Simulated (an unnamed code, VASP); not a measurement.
**Si2MoN4: VASP beside the unnamed code**

```xyz
7
Lattice="2.8932 0.0000 0.0000 -1.4466 2.5056 0.0000 0.0000 0.0000 37.8000" Properties=species:S:1:pos:R:3 pbc="T T T"
N     0.0000    1.6704    7.0117
N     1.4466    0.8352    9.2603
N     1.4466    0.8352   11.7397
N     0.0000    1.6704   13.9883
Si    1.4466    0.8352    7.5211
Si    1.4466    0.8352   13.4789
Mo    0.0000    0.0000   10.5000
```

Alike in both runs: functional PBE; dispersion D4; k mesh 18 × 18 × 1; occupations gaussian, width 0.03 eV; no spin polarisation.

The unnamed code relaxed the structure, and its values are those at the end. VASP's run is a single point on that final structure, the one shown.

|  | VASP | unnamed code |
| --- | --- | --- |
| version | VASP 6.6.1 | unnamed code |
| potentials or method | VASP PAW PBE potentials, release 64 (N, Si, Mo_sv) | scalar-relativistic, plane waves, PAW |
| plane-wave cutoff (eV) | 520 | 420 |
| valence electrons in the cell | 42 | 42 |

|  | VASP | unnamed code | unnamed code less VASP |
| --- | --- | --- | --- |
| gap on the k mesh at the Fermi level (eV) | 1.76 | 1.75 | -0.003 |
| least direct gap on the mesh (eV) | 2.10 | 2.09 | -0.001 |
| rms of the force components (eV/Å) | 0.011 | 0.000 | -0.0109 |

The unnamed code's warnings: slab cell height set, structure snapped to symmetry.

Time and hardware:

- unnamed code: 92 s of wall time on 2 threads of an Intel Xeon Platinum 8559C (Emerald Rapids), started by `dft run input.yaml --threads 2 --pin off --max-ram 5120MiB --backend cpu --events-out ev --progress --plain --runs-dir out`.

Each run was timed once on a shared host, so it is rough. The unnamed code's time covers its whole relaxation, of 8 steps. The unnamed code was a development build.
